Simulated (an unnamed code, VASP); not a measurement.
# BaMo6: VASP beside the unnamed code

The input INCAR:

```
ALGO = Normal
EDIFF = 1E-6
ENCUT = 520
GGA = PE
ISIF = 2
ISMEAR = 0
LASPH = True
LCHARG = True
LELF = True
LREAL = False
LVHAR = True
LWAVE = False
NBANDS = 56
NELM = 100
PREC = Accurate
SIGMA = 0.1
```

KPOINTS

```
k-points
0
Gamma
  4 4 4
```

File POSCAR:

```
BaMo6
1.0
    5.1266818800      0.0000000000      0.0000000000
    0.0000000000      5.1266818800      0.0000000000
    0.0000000000      0.0000000000      5.1266818800
Ba Mo
1 6
Direct
    0.0000000000      0.0000000000      0.0000000000
    0.1975000100      0.5000000000      0.5000000000
    0.5000000000      0.1975000100      0.5000000000
    0.8024999900      0.5000000000      0.5000000000
    0.5000000000      0.8024999900      0.5000000000
    0.5000000000      0.5000000000      0.1975000100
    0.5000000000      0.5000000000      0.8024999900
```

Input for the unnamed code:

```yaml
crystal:
  lattice:
    - [5.12668188, 0.0, 0.0]
    - [0.0, 5.12668188, 0.0]
    - [0.0, 0.0, 5.12668188]
  atoms:
    - { symbol: Ba, position: [0.0, 0.0, 0.0] }
    - { symbol: Mo, position: [0.19750001, 0.5, 0.5] }
    - { symbol: Mo, position: [0.5, 0.19750001, 0.5] }
    - { symbol: Mo, position: [0.80249999, 0.5, 0.5] }
    - { symbol: Mo, position: [0.5, 0.80249999, 0.5] }
    - { symbol: Mo, position: [0.5, 0.5, 0.19750001] }
    - { symbol: Mo, position: [0.5, 0.5, 0.80249999] }
basis:
  ecutwfc: 420
kpoints:
  mp_grid: { grid: [4, 4, 4] }
hamiltonian:
  xc: pbe
scf:
  occupations: { method: gaussian, width: 0.1 }
  lower_state_search: "off"
output:
  forces: true
  stress: true
  eigenvalues: true
```

Change from the starting cell: species swapped into the LaB6 type (Pm-3m, No. 221).

Alike in both runs: task single point; functional PBE; k mesh 4 × 4 × 4; occupations gaussian, width 0.1 eV; no spin polarisation.

|  | VASP | unnamed code |
| --- | --- | --- |
| version | VASP 6.6.1 | unnamed code |
| potentials or method | VASP PAW PBE potentials, release 64 (Ba_sv, Mo_sv) | scalar-relativistic, plane waves, PAW |
| plane-wave cutoff (eV) | 520 | 420 |
| valence electrons in the cell | 94 | 94 |

The unnamed code gave:

- gap on the k mesh at the Fermi level (eV): none
- rms of the force components (eV/Å): 4.842

Question: What did VASP give for the same quantities?

Answer: gap on the k mesh at the Fermi level (eV): none; rms of the force components (eV/Å): 5.004.

Atom by atom the forces differ by 0.162 eV/Å (rms over components). A gap of «none» marks a metal or a gap that the smearing closes.

Neither program's run includes spin-orbit coupling.

Cost of the runs:

- unnamed code: 5.2 s of wall time on 1 thread of an Intel Xeon Platinum 8259CL (Skylake/Cascade Lake), started by `dft run input.yaml --threads 1 --pin off --max-ram 2048MiB --backend cpu --events-out ev --progress --plain --runs-dir out`.

Each run was timed once on a host shared with other jobs, which can slow it. A run may also have computed things that aren't shown. The unnamed code was a development build. These times show the scale of the cost.
